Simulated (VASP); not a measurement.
A run of VASP 6.6.1 is set up as follows.

INCAR

```
SYSTEM = Ni
ALGO = Normal ; EDIFF = 1E-6
ENCUT = 520 ; GGA = RP
ISIF = 2 ; ISMEAR = -1
LASPH = .TRUE. ; LCHARG = .FALSE.
LREAL = .FALSE. ; LWAVE = .FALSE.
NBANDS = 22 ; NELM = 80
PREC = Accurate ; SIGMA = 0.1
```

File KPOINTS:

```
k-points
0
G
  9 9 13
  0 0 0
```

File POSCAR:

```
Ni
1.0
    4.0320739648      0.0000000000      0.0000000000
   -2.0160369824      3.4918784835      0.0000000000
    0.0000000000      0.0000000000      2.4269998947
Ni
3
Direct
    0.0000000000      1.0000000000      0.0000000000
    0.3333333333      0.6666666667      0.5000000000
    0.6666666667      0.3333333333      0.5000000000
```

Potentials or basis: VASP PAW PBE potentials, release 64 (Ni).

The run is started by

```sh
$ cat potpaw_PBE.64/Ni/POTCAR > POTCAR
$ mpirun -np 1 vasp_std > vasp.out
```

(1) What does it give for the pressure?

(2) Predict the band gap on the k mesh.

Results:

(1) 0.2 GPa.

(2) zero (band 15 reaches 9.09 eV, above the bottom of band 16 at 8.56 eV).

Caveat: the PAW data sets were made with another functional, which shifts forces and pressure a little; the run has no spin polarisation.

Cost: the RPBE single point behind this (3 atoms in its input) needed 50 s of wall time on one MPI rank of Intel Xeon Platinum 8259CL (Skylake/Cascade Lake). The host was shared with other jobs.
